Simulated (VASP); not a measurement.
# Cr (P6_3/mmc) in VASP: notebook

The runs below take Cr through single point, relaxation of cell and atoms, with PBEsol.

All numbers are computed with VASP 6.6.1; they aren't measurements. Logs are shortened: lines on timing, memory, paths and dates and some standing lists are left out, and cuts for length are marked.

### 1 The cell of the first run

It takes space group P6_3/mmc (No. 194, hexagonal). The conventional cell has a = 2.453 Å, b = 2.453 Å, c = 4.418 Å, α = 90.00°, β = 90.00°, γ = 120.00°. Within 3.2 Å of Cr (site symmetry -6m2) lie 12 Cr at 2.45 to 2.62 Å.

This isn't the form of Cr at room conditions, which is bcc.

### 2 Single point, PBEsol, collinear spin, ferromagnetic start

Contents of INCAR:

```
PREC = Accurate ; ENCUT = 700
EDIFF = 1E-6 ; ISMEAR = 0
SIGMA = 0.1 ; LREAL = False
LASPH = True ; NELM = 200
ALGO = Normal ; ISIF = 2
LWAVE = False ; LCHARG = False
ISPIN = 2 ; MAGMOM = 1.77 1.77
LORBIT = 11 ; LMAXMIX = 4
GGA = PS ; NBANDS = 25
GGA_COMPAT = False
```

Contents of KPOINTS:

```
Automatic mesh
0
Gamma
  6 6 4
```

Contents of POSCAR:

```
Cr
1.0
    2.4526636119      0.0000000000      0.0000000000
   -1.2263318059      2.1240689948      0.0000000000
    0.0000000000      0.0000000000      4.4182772727
Cr
2
Direct
    0.3333333333      0.6666666667      0.2500000000
    0.6666666667      0.3333333333      0.7500000000
```

Potentials or basis: VASP PAW PBE potentials, release 64 (Cr_sv).

Run with:

```bash
$ cat potpaw_PBE.64/Cr_sv/POTCAR > POTCAR
$ mpirun -np 1 vasp_std > vasp.out
```

OUTCAR:

```text
PREC = Accurate
   ENCUT = 700
   EDIFF = 1E-6
   ISMEAR = 0
   LREAL = False
   LASPH = True
   NELM = 200
   ISIF = 2
   ISPIN = 2
   LORBIT = 11
   GGA = PS

 ion  position               nearest neighbor table
   1  0.333  0.667  0.250-   2 2.62   2 2.62   2 2.62   2 2.62   2 2.62   2 2.62
   2  0.667  0.333  0.750-   1 2.62   1 2.62   1 2.62   1 2.62   1 2.62   1 2.62

  LATTYP: Found a hexagonal cell.
 ALAT       =     2.4526636119
 C/A-ratio  =     1.8014199955

  Lattice vectors:

 A1 = (   2.4526636119,   0.0000000000,   0.0000000000)
 A2 = (  -1.2263318059,   2.1240689948,   0.0000000000)
 A3 = (   0.0000000000,   0.0000000000,   4.4182772727)

Analysis of symmetry for initial positions (statically):
=====================================================================
 Subroutine PRICEL returns:
 Original cell was already a primitive cell.

 Routine SETGRP: Setting up the symmetry group for a
 hexagonal supercell.

 Subroutine GETGRP returns: Found 24 space group operations
 (whereof 12 operations were pure point group operations)
 out of a pool of 24 trial point group operations.

The static configuration has the point symmetry D_3d.
 The point group associated with its full space group is D_6h.

Analysis of symmetry for dynamics (positions and initial velocities):
=====================================================================
 Subroutine PRICEL returns:
 Original cell was already a primitive cell.

 Routine SETGRP: Setting up the symmetry group for a
 hexagonal supercell.

 Subroutine GETGRP returns: Found 24 space group operations
 (whereof 12 operations were pure point group operations)
 out of a pool of 24 trial point group operations.

The dynamic configuration has the point symmetry D_3d.
 The point group associated with its full space group is D_6h.

Analysis of structural, dynamic, and magnetic symmetry:
=====================================================================
 Subroutine PRICEL returns:
 Original cell was already a primitive cell.

 Routine SETGRP: Setting up the symmetry group for a
 hexagonal supercell.

 Subroutine GETGRP returns: Found 24 space group operations
 (whereof 12 operations were pure point group operations)
 out of a pool of 24 trial point group operations.

The overall configuration has the point symmetry D_3d.
 The point group associated with its full space group is D_6h.

 Subroutine INISYM returns: Found 24 space group operations
 (whereof 12 operations are pure point group operations),
 and found     1 'primitive' translations

----------------------------------------------------------------------------------------

                                     Primitive cell

  volume of cell :      23.0176

  direct lattice vectors                    reciprocal lattice vectors
     2.452663612  0.000000000  0.000000000     0.407719997  0.235397250  0.000000000
    -1.226331806  2.124068995  0.000000000     0.000000000  0.470794500  0.000000000
     0.000000000  0.000000000  4.418277273     0.000000000  0.000000000  0.226332559

  length of vectors
     2.452663612  2.452663612  4.418277273     0.470794500  0.470794500  0.226332559

  position of ions in fractional coordinates (direct lattice)
     0.333333333  0.666666667  0.250000000
     0.666666667  0.333333333  0.750000000

  ion indices of the primitive-cell ions
   primitive index   ion index
                 1           1
                 2           2

----------------------------------------------------------------------------------------

 KPOINTS: Automatic mesh

Automatic generation of k-mesh.
 Grid dimensions read from file:
 generate k-points for:    6    6    4

 Generating k-lattice:

  Cartesian coordinates                     Fractional coordinates (reciprocal lattice)
     0.067953333  0.039232875  0.000000000     0.166666667  0.000000000  0.000000000
     0.000000000  0.078465750  0.000000000     0.000000000  0.166666667  0.000000000
     0.000000000  0.000000000  0.056583140     0.000000000  0.000000000  0.250000000

  Length of vectors
     0.078465750  0.078465750  0.056583140

  Shift w.r.t. Gamma in fractional coordinates (k-lattice)
     0.000000000  0.000000000  0.000000000

 Subroutine IBZKPT returns following result:
 ===========================================

 Found     21 irreducible k-points:

 Following reciprocal coordinates:
            Coordinates               Weight
  0.000000  0.000000  0.000000      1.000000
  0.166667 -0.000000  0.000000      6.000000
  0.333333 -0.000000  0.000000      6.000000
  0.500000  0.000000  0.000000      3.000000
  0.166667  0.166667  0.000000      6.000000
  0.333333  0.166667  0.000000     12.000000
[... 13 lines left out ...]
  0.333333  0.166667  0.500000     12.000000
  0.333333  0.333333  0.500000      2.000000
   k-points           NKPTS =     21   k-points in BZ     NKDIM =     21   number of bands    NBANDS=     25
   number of dos      NEDOS =    301   number of ions     NIONS =      2
   total plane-waves  NPLWV =  23040
   dimension x,y,z NGX =    24 NGY =   24 NGZ =   40
   dimension x,y,z NGXF=    48 NGYF=   48 NGZF=   80
   ions per type =               2
   NGX,Y,Z   is equivalent  to a cutoff of  16.27, 16.27, 15.05 a.u.
   NGXF,Y,Z  is equivalent  to a cutoff of  32.54, 32.54, 30.10 a.u.
 SYSTEM =  unknown system
   PREC   = accura    normal or accurate (medium, high low for compatibility)
   ISTART =      0    job   : 0-new  1-cont  2-samecut
   ICHARG =      2    charge: 1-file 2-atom 10-const
   ISPIN  =      2    spin polarized calculation?
   LNONCOLLINEAR =      F non collinear calculations
   LSORBIT =      F    spin-orbit coupling
   LASPH  =      T    aspherical Exc in radial PAW
   ENCUT  =  700.0 eV  51.45 Ry    7.17 a.u.   5.29  5.29  9.53*2*pi/ulx,y,z
   NELM   =    200;   NELMIN=  2; NELMDL= -5     # of ELM steps
   EDIFF  = 0.1E-05   stopping-criterion for ELM
   LREAL  =      F    real-space projection
   EDIFFG = 0.1E-04   stopping-criterion for IOM
   NSW    =      0    number of steps for IOM
   IBRION =     -1    ionic relax: 0-MD 1-quasi-New 2-CG
   NFREE  =      0    steps in history (QN), initial steepest desc. (CG)
   ISIF   =      2    stress and relaxation
   ISYM   =      2    0-nonsym 1-usesym 2-fastsym
   POTIM  = 0.5000    time-step for ionic-motion
   TEBEG  =    0.0;   TEEND  =   0.0 temperature during run
   PSTRESS=    0.0 pullay stress
   NELECT =      28.0000    total number of electrons
   NUPDOWN=      -1.0000    fix difference up-down
   EMIN   =  10.00;   EMAX   =-10.00  energy-range for DOS
   EFERMI =   0.00;   METHOD = LEGACY
   ISMEAR =     0;   SIGMA  =   0.10  broadening in eV -4-tet -1-fermi 0-gaus
   EFERMI_NEDOS =   21; number of points for ismear=-14 and -15
   IALGO  =     38    algorithm
   IMIX   =      4    mixing-type and parameters
     AMIX     =   0.40;   BMIX     =  1.00
     AMIX_MAG =   1.60;   BMIX_MAG =  1.00
  volume/ion in A,a.u.               =      11.51        77.67
  Fermi-wavevector in a.u.,A,eV,Ry     =   1.747596  3.302477 41.553430  3.054091
  Thomas-Fermi vector in A             =   2.818866
   LORBIT       =     11    0 simple, 1 ext, 2 COOP (PROOUT), +10 PAW based schemes
   GGA     = PS    functional components
   LHFCALC =     F    Hartree Fock is set to
   AEXX    =    0.0000 exact exchange contribution
   IVDW    =     0    specifies the selected vdW correction
   LEPSILON=     F    determine dielectric tensor
   LRPA    =     F    only Hartree local field effects (RPA)
 spin polarized calculation
 Gauss-broadening in eV      SIGMA  =   0.10
  energy-cutoff  :      700.00
  volume of cell :       23.02
 maximum number of plane-waves:       980
 NGX is ok and might be reduce to    24
   NGX = 11   NGY = 11   NGZ = 19

 number of electron      27.9999990 magnetization      -0.0064335

 number of electron      27.9999990 magnetization       0.0007771

 Free energy of the ion-electron system (eV)
  ---------------------------------------------------
  ext. energy  EPLUGINS =         0.00000000
  ---------------------------------------------------
  free energy    TOTEN  =       -19.82043666 eV

  energy without entropy =      -19.80496096  energy(sigma->0) =      -19.81269881

 E-fermi :  13.7776     XC(G=0): -13.9105

 val. band max:       13.7772294435   @ k =   0.3333  -0.0000   0.5000
 cond. band min:      13.7978385503   @ k =   0.3333   0.3333   0.0000
 fundamental gap:      0.0206091068
 Fermi energy:        13.7776084562

 spin component 1

 k-point     1 :       0.0000    0.0000    0.0000
  band No.  band energies     occupation
      1     -57.6347      1.00000
      2     -57.4992      1.00000
      3     -29.3915      1.00000
      4     -28.6445      1.00000
      5     -28.4785      1.00000
      6     -28.4785      1.00000
[... 17 lines left out ...]
     24      36.8052      0.00000
     25      40.9876      0.00000
[... 536 lines left out ...]
      2     -57.3496      1.00000
      3     -29.2123      1.00000
      4     -29.2123      1.00000
      5     -29.1138      1.00000
      6     -29.1138      1.00000
[... 17 lines left out ...]
     24      26.1745      0.00000
     25      35.4127      0.00000
 Fermi energy:        13.7776084562

 spin component 2

 k-point     1 :       0.0000    0.0000    0.0000
  band No.  band energies     occupation
      1     -57.6344      1.00000
      2     -57.4989      1.00000
      3     -29.3912      1.00000
      4     -28.6441      1.00000
      5     -28.4782      1.00000
      6     -28.4782      1.00000
[... 17 lines left out ...]
     24      36.8055      0.00000
     25      40.9878      0.00000
[... 537 lines left out ...]
      3     -29.2121      1.00000
      4     -29.2121      1.00000
      5     -29.1135      1.00000
      6     -29.1135      1.00000
[... 17 lines left out ...]
     24      26.1748      0.00000
     25      35.4093      0.00000

------------------------ aborting loop because EDIFF is reached ----------------------------------------

  FORCE on cell =-STRESS in cart. coord.  units (eV):
  Direction    XX          YY          ZZ          XY          YZ          ZX
  --------------------------------------------------------------------------------------
  -------------------------------------------------------------------------------------
  Total       -0.1128246     -0.1128246     -0.1300886     -0.0000000      0.0000000      0.0000000
  in kB       -7.8533494     -7.8533494     -9.0550356     -0.0000000      0.0000000      0.0000000
  external PRESSURE =      -8.2539115 kB  Pullay stress =       0.0000000 kB

 VOLUME and BASIS-vectors are now :
 -----------------------------------------------------------------------------
  energy-cutoff  :      700.00
  volume of cell :       23.02
      direct lattice vectors                 reciprocal lattice vectors
     2.452663612  0.000000000  0.000000000     0.407719997  0.235397250  0.000000000
    -1.226331806  2.124068995  0.000000000     0.000000000  0.470794500  0.000000000
     0.000000000  0.000000000  4.418277273     0.000000000  0.000000000  0.226332559

 POSITION                                       TOTAL-FORCE (eV/Angst)
 -----------------------------------------------------------------------------------
     -0.00000      1.41605      1.10457        -0.000000     -0.000000      0.000000
      1.22633      0.70802      3.31371         0.000000      0.000000      0.000000
 -----------------------------------------------------------------------------------
    total drift:                               -0.000000      0.000000     -0.000000

  FREE ENERGIE OF THE ION-ELECTRON SYSTEM (eV)
  ---------------------------------------------------
  free  energy   TOTEN  =       -19.8204366627 eV

  energy  without entropy=      -19.8049609555  energy(sigma->0) =      -19.81269881

 total charge

# of ion       s       p       d       tot
------------------------------------------
    1        2.204   6.020   3.587  11.811
    2        2.204   6.020   3.587  11.811
--------------------------------------------------
tot          4.407  12.040   7.175  23.623

 magnetization (x)

# of ion       s       p       d       tot
------------------------------------------
    1        0.000   0.000   0.000   0.000
    2        0.000   0.000   0.000   0.000
--------------------------------------------------
tot          0.000   0.000   0.000   0.000
```

Wall time 72 s (1 thread of AMD EPYC 7R43 (Zen 3), shared host); peak memory 0.14 GiB.

Results:

```
Free energy                                           : -19.8204 eV
Pressure                                              : -0.8 GPa
Band gap on the k mesh                                : zero (filled and empty bands overlap)
Net moment                                            : 0.00 μB per cell
Valence electrons inside the program's atomic spheres : Cr 11.81
```

Stress tensor (GPa, compression positive):
```
-0.79  0.00  0.00
 0.00 -0.79  0.00
 0.00  0.00 -0.91
```

Caveat: the k points lie up to 0.49 Å⁻¹ apart, too coarse for converged energies and pressures of a metal; the moments typed at the start vanished in this run; the PAW data sets were made with another functional, which shifts forces and pressure a little.

### 3 Relaxation of cell and atoms, PBEsol, collinear spin, ferromagnetic start

This run uses another cell than the first one, of 16.34 Å³/atom.

Contents of INCAR:

```
  PREC = Accurate
  ENCUT = 600
  EDIFF = 1E-6
  ISMEAR = 0
  SIGMA = 0.1
  LREAL = F
  LASPH = T
  NELM = 150
  ALGO = Normal
  ISIF = 3
  LWAVE = F
  LCHARG = F
  ISPIN = 2
  MAGMOM = 1.77 1.77
  LORBIT = 11
  LMAXMIX = 4
  GGA = PS
  IBRION = 2
  NSW = 80
  EDIFFG = -0.05
```

KPOINTS is that of step 2.

Contents of POSCAR:

```
Cr
1.0
    2.8968574169      0.0000000000      0.0000000000
   -1.4484287084      2.5087521142      0.0000000000
    0.0000000000      0.0000000000      4.4978668076
Cr
2
Direct
    0.3333333333      0.6666666667      0.2500000000
    0.6666666667      0.3333333333      0.7500000000
```

Potentials or basis: VASP PAW PBE potentials, release 64 (Cr_pv).

Run with:

```bash
$ cat potpaw_PBE.64/Cr_pv/POTCAR > POTCAR
$ mpirun -np 1 vasp_std > vasp.out
```

It took 8.2 min on 1 thread of Oxide Virtual Turin-like, shared host; peak memory 0.15 GiB.

Results (log left out):

```yaml
Free_energy: -19.6459 eV
Relaxed_volume: 11.48 Å³/atom
Relaxed_cell: a = 2.452 Å, b = 2.452 Å, c = 4.411 Å, α = 90.00°, β = 90.00°, γ = 120.00°
Space_group_after_relaxing_to_0.1_Å: P6_3/mmc (No. 194)
Energy_gained_by_relaxing: 853.9 meV/atom
Ionic_steps: 21
Pressure_after_relaxing: 0.0 GPa
Band_gap_on_the_k_mesh: zero (filled and empty bands overlap)
Net_moment: 0.00 μB per cell
Valence_electrons_inside_the_program's_atomic_spheres: Cr 11.10
```

Stress tensor (GPa, compression positive):
```
-0.05  0.00  0.00
 0.00 -0.05  0.00
 0.00  0.00  0.20
```

Step by step:
```tsv
step	energy change (eV)	largest force (eV/Å)	pressure (GPa)	volume (Å³)
1	0.0000	0.0000	-35.09	32.69
2	-0.6554	0.0000	82.87	18.51
3	-1.5948	0.0000	-2.32	23.09
4	-1.5963	0.0000	-0.50	22.92
5	-1.5959	0.0000	1.42	22.75
6	-1.6012	0.0000	-1.78	23.06
7	-1.6036	0.0000	-5.46	23.43
8	-1.6044	0.0000	-5.69	23.45
9	-1.6068	0.0000	-6.31	23.52
10	-1.6113	0.0000	-7.57	23.65
11	-1.6205	0.0000	-9.89	23.91
12	-1.6277	0.0000	-14.15	24.41
13	-1.6284	0.0000	-12.58	24.20
14	-1.6339	0.0000	-12.70	24.22
15	-1.6468	0.0000	-12.80	24.26
16	-1.6473	0.0000	-13.01	24.33
17	-1.6514	0.0000	-12.97	24.29
18	-1.6614	0.0000	-11.81	24.17
19	-1.6858	0.0000	-8.49	23.78
20	-1.7077	0.0000	-0.64	23.03
21	-1.7078	0.0000	0.03	22.97
```

Final structure:
```
CELL_PARAMETERS angstrom
2.45184 0.00000 0.00000
-1.22592 2.12336 0.00000
0.00000 0.00000 4.41135
ATOMIC_POSITIONS crystal
Cr 0.33333 0.66667 0.25000
Cr 0.66667 0.33333 0.75000
```

Levels at points of the mesh, in eV from the Fermi level:
Spin up:
```
           k point  band 9  band 10  band 11  band 12  band 13  band 14  band 15  band 16
(0.00, 0.00, 0.00)   -1.37    -0.46    -0.46    -0.31    -0.12    -0.12     1.06     1.06
(0.50, 0.00, 0.00)   -3.65    -1.09    -0.60    -0.36    -0.22     2.31     2.91     3.03
(0.00, 0.00, 0.50)   -1.76    -1.76    -0.43    -0.43    -0.43    -0.43     1.80     1.80
(0.50, 0.00, 0.50)   -2.68    -2.68     0.91     0.91     1.31     1.31     2.98     2.98
```
Spin down:
```tsv
k point	band 8	band 9	band 10	band 11	band 12	band 13	band 14	band 15	band 16	band 17
(0.00, 0.00, 0.00)	-4.26	-1.37	-0.46	-0.46	-0.31	-0.12	-0.12	1.06	1.06	2.22
(0.50, 0.00, 0.00)	-3.67	-3.65	-1.09	-0.60	-0.36	-0.22	2.31	2.91	3.03	4.25
(0.00, 0.00, 0.50)	-5.78	-1.76	-1.76	-0.43	-0.43	-0.43	-0.43	1.80	1.80	1.80
(0.50, 0.00, 0.50)	-4.17	-2.68	-2.68	0.91	0.91	1.31	1.31	2.98	2.98	3.56
```

Caveat: the k points lie up to 0.49 Å⁻¹ apart in the final cell, too coarse for converged energies and pressures of a metal; the volume moved by over 15 % at a fixed basis, so the end points are rough; the moments typed at the start vanished in this run; the PAW data sets were made with another functional, which shifts forces and pressure a little.

The gap in the log of VASP goes by the Fermi energy; the results here count the filled bands.